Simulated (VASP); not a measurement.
# AcP (Fm-3m) in VASP: a series of runs

The runs below take AcP through single point, with PBE.

Everything below comes from runs of VASP 6.6.1. Logs are shortened: lines on timing, memory, paths and dates and some standing lists are left out, and cuts for length are marked.

### 1 The cell of the first run

Symmetry: Fm-3m, No. 225, cubic system. Conventional cell: a = 6.688 Å, b = 6.688 Å, c = 6.688 Å, α = 90.00°, β = 90.00°, γ = 90.00°. Within 4.4 Å of Ac (site symmetry m-3m) lie 6 P at 3.34 Å. Within 4.4 Å of P (site symmetry m-3m) lie 6 Ac at 3.34 Å.

### 2 Single point, PBE

Contents of INCAR:

```
SYSTEM = AcP
PREC = Accurate
ENCUT = 520
EDIFF = 1E-7
ISMEAR = 0
SIGMA = 0.05
LREAL = .False.
LASPH = .True.
NELM = 100
ALGO = Fast
ISIF = 2
LWAVE = .False.
LCHARG = .True.
GGA = PE
LELF = .True.
LVHAR = .True.
NBANDS = 15
```

Contents of KPOINTS:

```
regular mesh
0
Gamma
  6 6 6
  0 0 0
```

Contents of POSCAR:

```
AcP
1.0
    0.0000000000      3.3441620458      3.3441620458
    3.3441620458      0.0000000000      3.3441620458
    3.3441620458      3.3441620458      0.0000000000
Ac P
1 1
Direct
    0.5000000000      0.5000000000      0.5000000000
    0.0000000000      0.0000000000      0.0000000000
```

Potentials or basis: VASP PAW PBE potentials, release 64 (Ac, P).

Command:

```
$ cat potpaw_PBE.64/Ac/POTCAR potpaw_PBE.64/P/POTCAR > POTCAR
$ mpirun -np 1 vasp_std > vasp.out
```

OUTCAR:

```text
SYSTEM = AcP
   PREC = Accurate
   ENCUT = 520
   EDIFF = 1E-7
   ISMEAR = 0
   LREAL = .False.
   LASPH = .True.
   NELM = 100
   ISIF = 2
   GGA = PE

 ion  position               nearest neighbor table
   1  0.500  0.500  0.500-
   2  0.000  0.000  0.000-

  LATTYP: Found a face centered cubic cell.
 ALAT       =     6.6883240916

  Lattice vectors:

 A1 = (   0.0000000000,   3.3441620458,   3.3441620458)
 A2 = (   3.3441620458,   0.0000000000,   3.3441620458)
 A3 = (   3.3441620458,   3.3441620458,   0.0000000000)

Analysis of symmetry for initial positions (statically):
=====================================================================
 Subroutine PRICEL returns:
 Original cell was already a primitive cell.

 Routine SETGRP: Setting up the symmetry group for a
 face centered cubic supercell.

 Subroutine GETGRP returns: Found 48 space group operations
 (whereof 48 operations were pure point group operations)
 out of a pool of 48 trial point group operations.

The static configuration has the point symmetry O_h .

Analysis of symmetry for dynamics (positions and initial velocities):
=====================================================================
 Subroutine PRICEL returns:
 Original cell was already a primitive cell.

 Routine SETGRP: Setting up the symmetry group for a
 face centered cubic supercell.

 Subroutine GETGRP returns: Found 48 space group operations
 (whereof 48 operations were pure point group operations)
 out of a pool of 48 trial point group operations.

The dynamic configuration has the point symmetry O_h .

 Subroutine INISYM returns: Found 48 space group operations
 (whereof 48 operations are pure point group operations),
 and found     1 'primitive' translations

----------------------------------------------------------------------------------------

                                     Primitive cell

  volume of cell :      74.7983

  direct lattice vectors                    reciprocal lattice vectors
     0.000000000  3.344162046  3.344162046    -0.149514286  0.149514286  0.149514286
     3.344162046  0.000000000  3.344162046     0.149514286 -0.149514286  0.149514286
     3.344162046  3.344162046  0.000000000     0.149514286  0.149514286 -0.149514286

  length of vectors
     4.729359320  4.729359320  4.729359320     0.258966340  0.258966340  0.258966340

  position of ions in fractional coordinates (direct lattice)
     0.500000000  0.500000000  0.500000000
[... 79 lines left out ...]
   PSTRESS=    0.0 pullay stress
   NELECT =      16.0000    total number of electrons
   NUPDOWN=      -1.0000    fix difference up-down
   EMIN   =  10.00;   EMAX   =-10.00  energy-range for DOS
   EFERMI =   0.00;   METHOD = LEGACY
   ISMEAR =     0;   SIGMA  =   0.05  broadening in eV -4-tet -1-fermi 0-gaus
   EFERMI_NEDOS =   21; number of points for ismear=-14 and -15
   IALGO  =     68    algorithm
   IMIX   =      4    mixing-type and parameters
     AMIX     =   0.40;   BMIX     =  1.00
     AMIX_MAG =   1.60;   BMIX_MAG =  1.00
  volume/ion in A,a.u.               =      37.40       252.38
  Fermi-wavevector in a.u.,A,eV,Ry     =   0.979078  1.850190 13.042473  0.958595
  Thomas-Fermi vector in A             =   2.109904
   LORBIT       =      0    0 simple, 1 ext, 2 COOP (PROOUT), +10 PAW based schemes
   GGA     = PE    functional components
   LHFCALC =     F    Hartree Fock is set to
   AEXX    =    0.0000 exact exchange contribution
   IVDW    =     0    specifies the selected vdW correction
   LEPSILON=     F    determine dielectric tensor
   LRPA    =     F    only Hartree local field effects (RPA)
 non-spin polarized calculation
 RMM-DIIS sequential band-by-band and
 Gauss-broadening in eV      SIGMA  =   0.05
  energy-cutoff  :      520.00
  volume of cell :       74.80
 maximum number of plane-waves:      2044
   NGX = 17   NGY = 17   NGZ = 17

 number of electron      16.0000000 magnetization

 Free energy of the ion-electron system (eV)
  ---------------------------------------------------
  ext. energy  EPLUGINS =         0.00000000
  ---------------------------------------------------
  free energy    TOTEN  =       -12.02562921 eV

  energy without entropy =      -12.02562920  energy(sigma->0) =      -12.02562920

 E-fermi :   4.1308     XC(G=0):  -8.7826

 val. band max:        3.9509095048   @ k =   0.0000   0.0000   0.0000
 cond. band min:       4.3106809432   @ k =   0.5000   0.5000   0.0000
 fundamental gap:      0.3597714384
 Fermi energy:         4.1308170823

 k-point     1 :       0.0000    0.0000    0.0000
  band No.  band energies     occupation
      1     -31.1696      2.00000
      2     -10.6954      2.00000
      3     -10.6954      2.00000
      4     -10.6954      2.00000
      5      -4.7953      2.00000
      6       3.9509      2.00000
      7       3.9509      2.00000
      8       3.9509      2.00000
      9       5.7430      0.00000
     10       5.8769      0.00000
     11       5.8769      0.00000
     12       5.8769      0.00000
     13       6.6815      0.00000
     14       6.6815      0.00000
[... 257 lines left out ...]
      2     -10.9214      2.00000
      3     -10.8420      2.00000
      4     -10.8193      2.00000
      5      -4.2693      2.00000
      6       2.7141      2.00000
      7       2.9920      2.00000
      8       3.1888      2.00000
      9       5.5070      0.00000
     10       7.4374      0.00000
     11       7.7587      0.00000
     12       8.4735      0.00000
     13       9.1197      0.00000
     14       9.2630      0.00000
     15       9.4948      0.00000

------------------------ aborting loop because EDIFF is reached ----------------------------------------

  FORCE on cell =-STRESS in cart. coord.  units (eV):
  Direction    XX          YY          ZZ          XY          YZ          ZX
  --------------------------------------------------------------------------------------
  -------------------------------------------------------------------------------------
  Total       -3.8717340     -3.8717340     -3.8717340      0.0000000     -0.0000000     -0.0000000
  in kB      -82.9323848    -82.9323848    -82.9323848      0.0000000     -0.0000000     -0.0000000
  external PRESSURE =     -82.9323848 kB  Pullay stress =       0.0000000 kB

 VOLUME and BASIS-vectors are now :
 -----------------------------------------------------------------------------
  energy-cutoff  :      520.00
  volume of cell :       74.80
      direct lattice vectors                 reciprocal lattice vectors
     0.000000000  3.344162046  3.344162046    -0.149514286  0.149514286  0.149514286
     3.344162046  0.000000000  3.344162046     0.149514286 -0.149514286  0.149514286
     3.344162046  3.344162046  0.000000000     0.149514286  0.149514286 -0.149514286

 POSITION                                       TOTAL-FORCE (eV/Angst)
 -----------------------------------------------------------------------------------
      3.34416      3.34416      3.34416         0.000000      0.000000      0.000000
      0.00000      0.00000      0.00000        -0.000000     -0.000000     -0.000000
 -----------------------------------------------------------------------------------
    total drift:                                0.000000      0.000000      0.000000

  FREE ENERGIE OF THE ION-ELECTRON SYSTEM (eV)
  ---------------------------------------------------
  free  energy   TOTEN  =       -12.0256292051 eV

  energy  without entropy=      -12.0256292033  energy(sigma->0) =      -12.02562920
```

stdout:

```text
POSCAR found type information on POSCAR AcP
 POSCAR found :  2 types and       2 ions
 scaLAPACK will be used
 LDA part: xc-table for (Slater+PW92), standard interpolation
 POSCAR, INCAR and KPOINTS ok, starting setup
 FFT: planning ... GRIDC
 FFT: planning ... GRID_SOFT
 FFT: planning ... GRID
 WAVECAR not read
 entering main loop
WARNING in EDDRMM: call to ZHEGV failed, returncode =   6  3      6
 num prob RMM:  21    -0.120256289862E+02   -0.30307E-06   -0.25513E-06   584   0.476E-03    0.310E-03
```

Run time: 48 s. Hardware: 1 thread of Intel Xeon Platinum 8488C (Sapphire Rapids), shared host; peak memory 0.22 GiB.

What came out:

| Item | Value |
| --- | --- |
| Free energy | -12.0256 eV |
| Pressure | -8.3 GPa |
| Band gap on the k mesh | 0.36 eV (least direct gap 0.62 eV) |

Levels at points of the mesh, in eV from the valence-band top:
```
           k point  band 6  band 7  band 8  band 9  band 10  band 11
(0.00, 0.00, 0.00)    0.00    0.00    0.00    1.79     1.93     1.93
(0.50, 0.00, 0.00)   -2.72   -1.27   -1.27    3.18     4.06     4.22
(0.50, 0.50, 0.00)   -0.96   -0.26   -0.26    0.36     3.54     3.78
```

Caveat: the cell stands under tension; spin-orbit coupling is left out, which moves the levels of the heavy elements.

### 3 Single point, PBE (31.24 Å³/atom)

This run uses another cell than the first one, of 31.24 Å³/atom.

Contents of INCAR:

```
SYSTEM = AcP
ALGO     = Normal         ! electronic algorithm
EDIFF    = 1E-6           ! SCF threshold, eV
ENCUT    = 520            ! plane-wave cutoff, eV
GGA      = PE             ! functional
ISIF     = 2              ! what is computed and relaxed
ISMEAR   = 0              ! smearing method
LASPH    = .TRUE.         ! aspherical terms in the spheres
LCHARG   = .FALSE.        ! write CHGCAR
LREAL    = .FALSE.        ! projectors in reciprocal space
LWAVE    = .FALSE.        ! write WAVECAR
NBANDS   = 15             ! bands
NELM     = 100            ! most SCF steps
PREC     = Accurate       ! precision mode
SIGMA    = 0.05           ! smearing width, eV
```

Contents of KPOINTS:

```
k-points
0
G
  6 6 6
  0 0 0
```

Contents of POSCAR:

```
AcP
1.0
    0.0000000000      3.1493660987      3.1493660987
    3.1493660987      0.0000000000      3.1493660987
    3.1493660987      3.1493660987      0.0000000000
Ac P
1 1
Direct
    0.5000000000      0.5000000000      0.5000000000
    0.0000000000      0.0000000000      0.0000000000
```

Potentials or basis: VASP PAW PBE potentials, release 64 (Ac, P).

Command:

```
$ cat potpaw_PBE.64/Ac/POTCAR potpaw_PBE.64/P/POTCAR > POTCAR
$ mpirun -np 1 vasp_std > vasp.out
```

It took 23 s on 1 thread of Intel Xeon Platinum 8488C (Sapphire Rapids), shared host; peak memory 0.21 GiB.

It converged, with:

```
Free energy            : -12.4008 eV
Pressure               : -0.1 GPa
Band gap on the k mesh : 0.08 eV (least direct gap 0.20 eV)
```

Levels at points of the mesh, in eV from the valence-band top:
```tsv
k point	band 5	band 6	band 7	band 8	band 9	band 10	band 11	band 12
(0.00, 0.00, 0.00)	-9.13	0.00	0.00	0.00	1.99	1.99	1.99	2.84
(0.50, 0.00, 0.00)	-7.59	-3.12	-1.56	-1.56	3.44	4.83	4.92	4.92
(0.50, 0.50, 0.00)	-8.70	-0.68	-0.12	-0.12	0.08	4.36	4.64	5.54
```

Caveat: spin-orbit coupling is left out, which moves the levels of the heavy elements. A k mesh can miss the band edges.
